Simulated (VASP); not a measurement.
# Sc (P6_3/mmc) in VASP: notebook, part 2 of 2

VASP 6.6.1. The steps go on from the part before.

## (3) Electric field gradients, PBEsol, collinear spin (26.01 Å³/atom)

This run uses another cell than the first one, of 26.01 Å³/atom.

Input file INCAR:

```
SYSTEM = Sc
PREC = Accurate ; ENCUT = 400
EDIFF = 1E-8 ; ISMEAR = -1
SIGMA = 0.08 ; LREAL = .False.
LASPH = .True. ; NELM = 200
ALGO = Normal ; ISIF = 2
LWAVE = .False. ; LCHARG = .False.
ISPIN = 2 ; MAGMOM = 1 1
LORBIT = 11 ; LMAXMIX = 4
GGA = PS ; LEFG = .True.
NBANDS = 22 ; GGA_COMPAT = .False.
```

Input file KPOINTS:

```
regular mesh
0
Gamma
  14 14 8
  0 0 0
```

Input file POSCAR:

```
Sc
1.0
    3.3345355097      0.0000000000      0.0000000000
   -1.6672677548      2.8877924612      0.0000000000
    0.0000000000      0.0000000000      5.4027458635
Sc
2
Direct
    0.3333333333      0.6666666667      0.2500000000
    0.6666666667      0.3333333333      0.7500000000
```

Potentials or basis: VASP PAW PBE potentials, release 64 (Sc_sv).

Run with:

```sh
$ cat potpaw_PBE.64/Sc_sv/POTCAR > POTCAR
$ mpirun -np 1 vasp_std > vasp.out
```

OUTCAR:

```text
SYSTEM = Sc
   PREC = Accurate
   ENCUT = 400
   EDIFF = 1E-8
   ISMEAR = -1
   LREAL = .False.
   LASPH = .True.
   NELM = 200
   ISIF = 2
   ISPIN = 2
   LORBIT = 11
   GGA = PS

 ion  position               nearest neighbor table
   1  0.333  0.667  0.250-   2 3.32   2 3.32   2 3.32   2 3.32   2 3.32   2 3.32
   2  0.667  0.333  0.750-   1 3.32   1 3.32   1 3.32   1 3.32   1 3.32   1 3.32

  LATTYP: Found a hexagonal cell.
 ALAT       =     3.3345355097
 C/A-ratio  =     1.6202394150

  Lattice vectors:

 A1 = (   3.3345355097,   0.0000000000,   0.0000000000)
 A2 = (  -1.6672677548,   2.8877924612,   0.0000000000)
 A3 = (   0.0000000000,   0.0000000000,   5.4027458635)

Analysis of symmetry for initial positions (statically):
=====================================================================
 Subroutine PRICEL returns:
 Original cell was already a primitive cell.

 Routine SETGRP: Setting up the symmetry group for a
 hexagonal supercell.

 Subroutine GETGRP returns: Found 24 space group operations
 (whereof 12 operations were pure point group operations)
 out of a pool of 24 trial point group operations.

The static configuration has the point symmetry D_3d.
 The point group associated with its full space group is D_6h.

Analysis of symmetry for dynamics (positions and initial velocities):
=====================================================================
 Subroutine PRICEL returns:
 Original cell was already a primitive cell.

 Routine SETGRP: Setting up the symmetry group for a
 hexagonal supercell.
[... 1390 lines left out ...]
  --------------------------------------------------------------------------------------
  -------------------------------------------------------------------------------------
  Total       -1.2087744     -1.2087744     -1.9670620     -0.0000000      0.0000000      0.0000000
  in kB      -37.2254507    -37.2254507    -60.5776986     -0.0000000      0.0000000      0.0000000
  external PRESSURE =     -45.0095334 kB  Pullay stress =       0.0000000 kB

 VOLUME and BASIS-vectors are now :
 -----------------------------------------------------------------------------
  energy-cutoff  :      400.00
  volume of cell :       52.03
      direct lattice vectors                 reciprocal lattice vectors
     3.334535510  0.000000000  0.000000000     0.299891843  0.173142636  0.000000000
    -1.667267755  2.887792461  0.000000000     0.000000000  0.346285273  0.000000000
     0.000000000  0.000000000  5.402745863     0.000000000  0.000000000  0.185091068

 POSITION                                       TOTAL-FORCE (eV/Angst)
 -----------------------------------------------------------------------------------
     -0.00000      1.92519      1.35069         0.000000      0.000000      0.000000
      1.66727      0.96260      4.05206        -0.000000      0.000000      0.000000
 -----------------------------------------------------------------------------------
    total drift:                               -0.000000      0.000000     -0.000000

  FREE ENERGIE OF THE ION-ELECTRON SYSTEM (eV)
  ---------------------------------------------------
  free  energy   TOTEN  =       -13.1731670515 eV

  energy  without entropy=      -13.0819128519  energy(sigma->0) =      -13.12753995

 Electric field gradients (V/A^2)
---------------------------------------------------------------------
 ion       V_xx      V_yy      V_zz      V_xy      V_xz      V_yz
---------------------------------------------------------------------
   1      -2.551    -2.550     5.101     0.001     0.000    -0.000
   2      -2.551    -2.550     5.101     0.001    -0.000     0.000
---------------------------------------------------------------------

 Electric field gradients after diagonalization (V/A^2)
 (convention: |V_zz| > |V_xx| > |V_yy|)
----------------------------------------------------------------------
 ion       V_xx      V_yy      V_zz     asymmetry (V_yy - V_xx)/ V_zz
----------------------------------------------------------------------
   1      -2.552    -2.549     5.101       0.000
   2      -2.552    -2.549     5.101       0.000
----------------------------------------------------------------------

           NMR quadrupolar parameters

 Cq : quadrupolar parameter    Cq=e*Q*V_zz/h
 eta: asymmetry parameters     (V_yy - V_xx)/ V_zz
 Q  : nuclear electric quadrupole moment in mb (millibarn)
----------------------------------------------------------------------
 ion       Cq(MHz)       eta       Q (mb)
----------------------------------------------------------------------
   1       0.012       0.000       1.000
   2       0.012       0.000       1.000
----------------------------------------------------------------------

 total charge

# of ion       s       p       d       tot
------------------------------------------
    1        2.267   6.096   0.968   9.331
    2        2.267   6.096   0.968   9.331
--------------------------------------------------
tot          4.533  12.193   1.937  18.663

 magnetization (x)

# of ion       s       p       d       tot
------------------------------------------
    1       -0.000  -0.000  -0.000  -0.000
    2       -0.000  -0.000  -0.000  -0.000
--------------------------------------------------
tot         -0.000  -0.000  -0.000  -0.000
```

Wall time 91 s (1 thread of Intel Xeon 6975P-C (Granite Rapids), shared host); peak memory 0.25 GiB.

Results:

* Free energy: -13.1732 eV
* Pressure: -4.5 GPa
* Band gap on the k mesh: zero (filled and empty bands overlap)
* Net moment: 0.00 μB per cell
* Largest electric field gradient by atom: Sc +5.1 V/Å²
* Valence electrons inside the program's atomic spheres: Sc 9.33

Levels at points of the mesh, in eV from the Fermi level:
Spin up:
```csv
k point,band 8,band 9,band 10,band 11,band 12,band 13,band 14,band 15
"(0.00, 0.00, 0.00)",-27.88,-5.04,-1.66,0.25,1.55,1.55,1.55,1.91
"(0.50, 0.00, 0.00)",-27.93,-1.55,-0.99,-0.65,-0.26,1.10,1.41,1.61
"(0.00, 0.00, 0.50)",-27.91,-3.63,-3.63,0.80,0.80,1.51,1.51,1.51
"(0.50, 0.00, 0.50)",-27.96,-1.41,-1.41,0.02,0.02,1.16,1.16,2.32
```
Spin down:
| k point | band 8 | band 9 | band 10 | band 11 | band 12 | band 13 | band 14 | band 15 |
| --- | --- | --- | --- | --- | --- | --- | --- | --- |
| (0.00, 0.00, 0.00) | -27.88 | -5.04 | -1.66 | 0.25 | 1.55 | 1.55 | 1.55 | 1.91 |
| (0.50, 0.00, 0.00) | -27.93 | -1.55 | -0.99 | -0.65 | -0.27 | 1.10 | 1.41 | 1.61 |
| (0.00, 0.00, 0.50) | -27.91 | -3.63 | -3.63 | 0.80 | 0.80 | 1.51 | 1.51 | 1.51 |
| (0.50, 0.00, 0.50) | -27.96 | -1.41 | -1.41 | 0.02 | 0.02 | 1.16 | 1.16 | 2.32 |

Electric field gradients, principal values (V/Å²):
| atom | least | middle | greatest (by size) |
| --- | --- | --- | --- |
| 1 Sc | -2.549 | -2.552 | 5.101 |
| 2 Sc | -2.549 | -2.552 | 5.101 |

Caveat: the cell stands under tension; without QUAD_EFG the Cq values of the log hold for a quadrupole moment of 1 mb, not for the nuclei; the PAW data sets were made with another functional, which shifts forces and pressure a little.
